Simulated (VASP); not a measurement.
# BaTiO3 (Amm2) in VASP: a series of runs

The runs below take BaTiO3 through single point, with RPBE, PBE+U.

Everything below comes from runs of VASP 6.6.1. Logs are shortened: lines on timing, memory, paths and dates and some standing lists are left out, and cuts for length are marked.

### Step 1. The cell of the first run

Symmetry: Amm2, No. 38, orthorhombic system. The conventional cell has a = 3.986 Å, b = 5.674 Å, c = 5.690 Å, α = 90.00°, β = 90.00°, γ = 90.00°. Within 3.7 Å of Ba (site symmetry mm2) lie 12 O at 2.77 to 2.92 Å and 8 Ti at 3.42 to 3.53 Å. Ti (site symmetry mm2) has 6 O at 1.93 to 2.09 Å within 2.6 Å. Within 2.6 Å of O (site symmetry m) lie 2 Ti at 1.93 to 2.09 Å. Within 2.6 Å of O (site symmetry mm2) lie 2 Ti at 2.00 Å.

### Step 2. Single point, RPBE

File INCAR:

```
PREC = Accurate
ENCUT = 520
EDIFF = 1E-7
ISMEAR = -1
SIGMA = 0.05
LREAL = F
LASPH = T
NELM = 100
ALGO = Normal
ISIF = 2
LWAVE = F
LCHARG = F
GGA = RP
NBANDS = 28
```

File KPOINTS:

```
Automatic mesh
0
Gamma
  7 7 7
```

File POSCAR:

```
BaTiO3
1.0
    3.9855000000      0.0000000000      0.0000000000
    0.0000000000      2.8369000000      2.8451500000
    0.0000000000     -2.8369000000      2.8451500000
Ba Ti O
1 1 3
Direct
    0.0000000000      0.0000000000      0.0000000000
    0.5000000000      0.5124000000      0.5124000000
    0.5000000000      0.9918400000      0.5052400000
    0.5000000000      0.5052400000      0.9918400000
    0.0000000000      0.4874000000      0.4874000000
```

Potentials or basis: VASP PAW PBE potentials, release 64 (Ba_sv, Ti_sv, O).

Launch:

```bash
$ cat potpaw_PBE.64/Ba_sv/POTCAR potpaw_PBE.64/Ti_sv/POTCAR potpaw_PBE.64/O/POTCAR > POTCAR
$ mpirun -np 1 vasp_std > vasp.out
```

OUTCAR:

```text
PREC = Accurate
   ENCUT = 520
   EDIFF = 1E-7
   ISMEAR = -1
   LREAL = F
   LASPH = T
   NELM = 100
   ISIF = 2
   GGA = RP

 ion  position               nearest neighbor table
   1  0.000  0.000  0.000-   5 2.77   4 2.81   3 2.81   3 2.81   4 2.81   5 2.84   5 2.84   4 2.84
                             3 2.84   3 2.84   4 2.84   5 2.92   2 3.42   2 3.42   2 3.47   2 3.47
   2  0.500  0.512  0.512-   3 1.93   4 1.93   5 2.00   5 2.00   3 2.09   4 2.09   1 3.42   1 3.42
                             1 3.47   1 3.47   1 3.47   1 3.47   1 3.53   1 3.53
   3  0.500  0.992  0.505-   2 1.93   2 2.09   1 2.81   1 2.81   1 2.84   1 2.84
   4  0.500  0.505  0.992-   2 1.93   2 2.09   1 2.81   1 2.81   1 2.84   1 2.84
   5  0.000  0.487  0.487-   2 2.00   2 2.00   1 2.77   1 2.84   1 2.84   1 2.92

  LATTYP: Found a base centered orthorhombic cell.
 ALAT       =     5.6738000000
 B/A-ratio  =     1.0029081039
 C/A-ratio  =     0.7024392823

  Lattice vectors:

 A1 = (   0.0000000000,   2.8369000000,  -2.8451500000)
 A2 = (   0.0000000000,   2.8369000000,   2.8451500000)
 A3 = (   3.9855000000,   0.0000000000,   0.0000000000)

Analysis of symmetry for initial positions (statically):
=====================================================================
 Subroutine PRICEL returns:
 Original cell was already a primitive cell.

 Routine SETGRP: Setting up the symmetry group for a
 base centered orthorhombic supercell.

 Subroutine GETGRP returns: Found  4 space group operations
 (whereof  4 operations were pure point group operations)
 out of a pool of  8 trial point group operations.

The static configuration has the point symmetry C_2v.

Analysis of symmetry for dynamics (positions and initial velocities):
=====================================================================
 Subroutine PRICEL returns:
 Original cell was already a primitive cell.

 Routine SETGRP: Setting up the symmetry group for a
 base centered orthorhombic supercell.

 Subroutine GETGRP returns: Found  4 space group operations
 (whereof  4 operations were pure point group operations)
 out of a pool of  8 trial point group operations.

The dynamic configuration has the point symmetry C_2v.

 Subroutine INISYM returns: Found  4 space group operations
 (whereof  4 operations are pure point group operations),
 and found     1 'primitive' translations

----------------------------------------------------------------------------------------

                                     Primitive cell

  volume of cell :      64.3372

  direct lattice vectors                    reciprocal lattice vectors
     3.985500000  0.000000000  0.000000000     0.250909547  0.000000000  0.000000000
     0.000000000  2.836900000  2.845150000     0.000000000  0.176248722  0.175737659
     0.000000000 -2.836900000  2.845150000     0.000000000 -0.176248722  0.175737659

  length of vectors
     3.985500000  4.017820321  4.017820321     0.250909547  0.248892219  0.248892219

  position of ions in fractional coordinates (direct lattice)
     0.000000000  0.000000000  0.000000000
     0.500000000  0.512400000  0.512400000
     0.500000000  0.991840000  0.505240000
     0.500000000  0.505240000  0.991840000
     0.000000000  0.487400000  0.487400000

  ion indices of the primitive-cell ions
   primitive index   ion index
                 1           1
                 2           2
                 3           3
                 4           4
                 5           5

----------------------------------------------------------------------------------------

 KPOINTS: Automatic mesh

Automatic generation of k-mesh.
 Grid dimensions read from file:
 generate k-points for:    7    7    7

 Generating k-lattice:

  Cartesian coordinates                     Fractional coordinates (reciprocal lattice)
     0.035844221  0.000000000  0.000000000     0.142857143  0.000000000  0.000000000
     0.000000000  0.025178389  0.025105380     0.000000000  0.142857143  0.000000000
     0.000000000 -0.025178389  0.025105380     0.000000000  0.000000000  0.142857143

  Length of vectors
     0.035844221  0.035556031  0.035556031

  Shift w.r.t. Gamma in fractional coordinates (k-lattice)
     0.000000000  0.000000000  0.000000000

 Subroutine IBZKPT returns following result:
 ===========================================

 Found     64 irreducible k-points:

 Following reciprocal coordinates:
            Coordinates               Weight
  0.000000  0.000000  0.000000      1.000000
  0.142857  0.000000  0.000000      2.000000
  0.285714  0.000000  0.000000      2.000000
  0.428571  0.000000  0.000000      2.000000
  0.000000  0.142857 -0.000000      4.000000
  0.142857  0.142857 -0.000000      8.000000
[... 16 lines left out ...]
  0.285714  0.285714  0.142857      8.000000
  0.428571  0.285714  0.142857      8.000000
 [... further k-points ...]
   k-points           NKPTS =     64   k-points in BZ     NKDIM =     64   number of bands    NBANDS=     28
   number of dos      NEDOS =    301   number of ions     NIONS =      5
   total plane-waves  NPLWV =  27000
   dimension x,y,z NGX =    30 NGY =   30 NGZ =   30
   dimension x,y,z NGXF=    60 NGYF=   60 NGZF=   60
   ions per type =               1   1   3
   NGX,Y,Z   is equivalent  to a cutoff of  12.51, 12.41, 12.41 a.u.
   NGXF,Y,Z  is equivalent  to a cutoff of  25.03, 24.83, 24.83 a.u.
 SYSTEM =  unknown system
   PREC   = accura    normal or accurate (medium, high low for compatibility)
   ISTART =      0    job   : 0-new  1-cont  2-samecut
   ICHARG =      2    charge: 1-file 2-atom 10-const
   ISPIN  =      1    spin polarized calculation?
   LNONCOLLINEAR =      F non collinear calculations
   LSORBIT =      F    spin-orbit coupling
   LASPH  =      T    aspherical Exc in radial PAW
   ENCUT  =  520.0 eV  38.22 Ry    6.18 a.u.   7.41  7.47  7.47*2*pi/ulx,y,z
   NELM   =    100;   NELMIN=  2; NELMDL= -5     # of ELM steps
   EDIFF  = 0.1E-06   stopping-criterion for ELM
   LREAL  =      F    real-space projection
   EDIFFG = 0.1E-05   stopping-criterion for IOM
   NSW    =      0    number of steps for IOM
   IBRION =     -1    ionic relax: 0-MD 1-quasi-New 2-CG
   NFREE  =      0    steps in history (QN), initial steepest desc. (CG)
   ISIF   =      2    stress and relaxation
   ISYM   =      2    0-nonsym 1-usesym 2-fastsym
   POTIM  = 0.5000    time-step for ionic-motion
   TEBEG  =    0.0;   TEEND  =   0.0 temperature during run
   PSTRESS=    0.0 pullay stress
   NELECT =      40.0000    total number of electrons
   NUPDOWN=      -1.0000    fix difference up-down
   EMIN   =  10.00;   EMAX   =-10.00  energy-range for DOS
   EFERMI =   0.00;   METHOD = LEGACY
   ISMEAR =    -1;   SIGMA  =   0.05  broadening in eV -4-tet -1-fermi 0-gaus
   EFERMI_NEDOS =   21; number of points for ismear=-14 and -15
   IALGO  =     38    algorithm
   IMIX   =      4    mixing-type and parameters
     AMIX     =   0.40;   BMIX     =  1.00
     AMIX_MAG =   1.60;   BMIX_MAG =  1.00
  volume/ion in A,a.u.               =      12.87        86.83
  Fermi-wavevector in a.u.,A,eV,Ry     =   1.397250  2.640420 26.562762  1.952308
  Thomas-Fermi vector in A             =   2.520525
   LORBIT       =      0    0 simple, 1 ext, 2 COOP (PROOUT), +10 PAW based schemes
   GGA     = RP    functional components
   LHFCALC =     F    Hartree Fock is set to
   AEXX    =    0.0000 exact exchange contribution
   IVDW    =     0    specifies the selected vdW correction
   LEPSILON=     F    determine dielectric tensor
   LRPA    =     F    only Hartree local field effects (RPA)
 non-spin polarized calculation
  energy-cutoff  :      520.00
  volume of cell :       64.34
 maximum number of plane-waves:      1757
 NGX is ok and might be reduce to    30

 number of electron      39.9999995 magnetization

 Free energy of the ion-electron system (eV)
  ---------------------------------------------------
  ext. energy  EPLUGINS =         0.00000000
  ---------------------------------------------------
  free energy    TOTEN  =       -37.85890402 eV

  energy without entropy =      -37.85890402  energy(sigma->0) =      -37.85890402

 E-fermi :   4.9188     XC(G=0): -11.0289

 val. band max:        3.8815530872   @ k =   0.4286   0.4286   0.4286
 cond. band min:       5.8387693666   @ k =   0.0000   0.0000   0.0000
 fundamental gap:      1.9572162794
 Fermi energy:         4.9188062454

 k-point     1 :       0.0000    0.0000    0.0000
  band No.  band energies     occupation
      1     -52.7728      2.00000
      2     -28.9249      2.00000
      3     -28.9239      2.00000
      4     -28.9082      2.00000
      5     -20.9350      2.00000
      6     -13.0235      2.00000
[... 20 lines left out ...]
     27       9.1470      0.00000
     28      11.4263      0.00000

 k-point     2 :       0.1429    0.0000    0.0000
  band No.  band energies     occupation
      1     -52.7726      2.00000
      2     -28.9245      2.00000
      3     -28.9236      2.00000
      4     -28.9184      2.00000
      5     -20.9129      2.00000
      6     -13.0333      2.00000
[... 20 lines left out ...]
     27       9.5209      0.00000
     28      11.9129      0.00000

 k-point     3 :       0.2857    0.0000    0.0000
  band No.  band energies     occupation
      1     -52.7722      2.00000
      2     -28.9416      2.00000
      3     -28.9237      2.00000
      4     -28.9226      2.00000
      5     -20.8624      2.00000
      6     -13.1177      2.00000
[... 20 lines left out ...]
     27      10.4675      0.00000
     28      12.2783      0.00000

 k-point     4 :       0.4286    0.0000    0.0000
  band No.  band energies     occupation
      1     -52.7718      2.00000
      2     -28.9599      2.00000
      3     -28.9230      2.00000
      4     -28.9219      2.00000
      5     -20.8211      2.00000
      6     -13.2219      2.00000
[... 578 lines left out ...]
     27      11.0465      0.00000
     28      12.3904      0.00000

 k-point    23 :       0.2857    0.2857    0.1429
  band No.  band energies     occupation
      1     -52.7714      2.00000
      2     -28.9529      2.00000
      3     -28.9395      2.00000
      4     -28.9312      2.00000
      5     -20.7950      2.00000
      6     -12.8791      2.00000
[... 20 lines left out ...]
     27      11.7606      0.00000
     28      12.3405      0.00000

 k-point    24 :       0.4286    0.2857    0.1429
  band No.  band energies     occupation
      1     -52.7711      2.00000
      2     -28.9575      2.00000
      3     -28.9519      2.00000
      4     -28.9305      2.00000
      5     -20.7638      2.00000
      6     -12.8371      2.00000
[... 20 lines left out ...]
     27      12.2997      0.00000
     28      12.4507      0.00000

 [... further k-points ...]

------------------------ aborting loop because EDIFF is reached ----------------------------------------

  FORCE on cell =-STRESS in cart. coord.  units (eV):
  Direction    XX          YY          ZZ          XY          YZ          ZX
  --------------------------------------------------------------------------------------
  -------------------------------------------------------------------------------------
  Total        3.4101876      3.4526443      3.1970561      0.0000000      0.0000000      0.0000000
  in kB       84.9232984     85.9805892     79.6157222      0.0000000      0.0000000      0.0000000
  external PRESSURE =      83.5065366 kB  Pullay stress =       0.0000000 kB

 VOLUME and BASIS-vectors are now :
 -----------------------------------------------------------------------------
  energy-cutoff  :      520.00
  volume of cell :       64.34
      direct lattice vectors                 reciprocal lattice vectors
     3.985500000  0.000000000  0.000000000     0.250909547  0.000000000  0.000000000
     0.000000000  2.836900000  2.845150000     0.000000000  0.176248722  0.175737659
     0.000000000 -2.836900000  2.845150000     0.000000000 -0.176248722  0.175737659

 POSITION                                       TOTAL-FORCE (eV/Angst)
 -----------------------------------------------------------------------------------
      0.00000      0.00000      0.00000         0.000000      0.000000      0.148583
      1.99275      0.00000      2.91571         0.000000      0.000000      0.154945
      1.99275      1.38044      4.25942         0.000000      0.034103     -0.258694
      1.99275     -1.38044      4.25942         0.000000     -0.034103     -0.258694
      0.00000      0.00000      2.77345         0.000000      0.000000      0.213859
 -----------------------------------------------------------------------------------
    total drift:                                0.000000      0.000001      0.000575

  FREE ENERGIE OF THE ION-ELECTRON SYSTEM (eV)
  ---------------------------------------------------
  free  energy   TOTEN  =       -37.8589040212 eV

  energy  without entropy=      -37.8589040208  energy(sigma->0) =      -37.85890402
```

Wall time 56 s (1 thread of AMD EPYC 9R45 (Zen 5), shared host); peak memory 0.22 GiB.

What came out:

```yaml
Free_energy: -37.8589 eV
Pressure: 8.4 GPa
Largest_force: 0.261 eV/Å
Band_gap_on_the_k_mesh: 1.96 eV (least direct gap 2.10 eV)
```

Forces on the atoms (eV/Å):
```
Ba   0.000  0.000  0.149
Ti   0.000  0.000  0.155
O    0.000  0.034 -0.259
O    0.000 -0.034 -0.259
O    0.000  0.000  0.214
```

Caveat: the cell stands under pressure; the PAW data sets were made with another functional, which shifts forces and pressure a little; spin-orbit coupling is left out, which moves the levels of the heavy elements. A k mesh can miss the band edges.

### Step 3. Single point, PBE+U

This run uses another cell than the first one, of 13.26 Å³/atom.

File INCAR:

```
PREC = Accurate
ENCUT = 520
EDIFF = 1E-6
ISMEAR = -1
SIGMA = 0.05
LREAL = F
LASPH = T
NELM = 150
ALGO = Normal
ISIF = 2
LWAVE = F
LCHARG = F
LMAXMIX = 4
LDAU = T
LDAUTYPE = 2
LDAUL = -1 2 -1
LDAUU = 0 5 0
LDAUJ = 0 0 0
LDAUPRINT = 1
GGA = PE
NBANDS = 28
```

KPOINTS is that of step 2.

File POSCAR:

```
BaTiO3
1.0
    4.0171313146      0.0000000000      0.0000000000
    0.0000000000      2.8682930307      2.8779242863
    0.0000000000     -2.8682930307      2.8779242863
Ba Ti O
1 1 3
Direct
    0.0000000000      0.0066736662      0.0066736662
    0.5000000000      0.5168925022      0.5168925022
    0.5000000000      0.9856699447      0.4945082735
    0.5000000000      0.4945082735      0.9856699447
    0.0000000000      0.4931356134      0.4931356134
```

Potentials or basis: VASP PAW PBE potentials, release 64 (Ba_sv, Ti_sv, O).

Launch:

```bash
$ cat potpaw_PBE.64/Ba_sv/POTCAR potpaw_PBE.64/Ti_sv/POTCAR potpaw_PBE.64/O/POTCAR > POTCAR
$ mpirun -np 1 vasp_std > vasp.out
```

Wall time 46 s (1 thread of AMD EPYC 9R45 (Zen 5), shared host); peak memory 0.22 GiB.

The run converged. Its results:

| Item | Value |
| --- | --- |
| Free energy | -36.6786 eV |
| Pressure | 3.9 GPa |
| Largest force | 0.627 eV/Å |
| Band gap on the k mesh | 2.60 eV (least direct gap 2.91 eV) |

Forces on the atoms (eV/Å):
```
Ba   0.000  0.000 -0.031
Ti   0.000  0.000 -0.627
O    0.000  0.321  0.323
O    0.000 -0.321  0.323
O    0.000  0.000  0.011
```

Stress tensor (GPa, compression positive):
```
3.68 0.00 0.00
0.00 4.14 0.00
0.00 0.00 3.76
```

Levels at points of the mesh, in eV from the valence-band top:
| k point | band 16 | band 17 | band 18 | band 19 | band 20 | band 21 | band 22 | band 23 | band 24 | band 25 |
| --- | --- | --- | --- | --- | --- | --- | --- | --- | --- | --- |
| (0.00, 0.00, 0.00) | -1.11 | -1.01 | -0.34 | -0.32 | -0.31 | 2.60 | 2.69 | 2.74 | 4.11 | 4.11 |

Eigenvalues of the final occupation matrices:
```csv
site,spin,trace,eigenvalues
site 2 d,1,0.78,0.10 0.10 0.11 0.23 0.24
site 2 d,2,0.78,0.10 0.10 0.11 0.23 0.24
```

Caveat: the cell stands under pressure; spin-orbit coupling is left out, which moves the levels of the heavy elements.
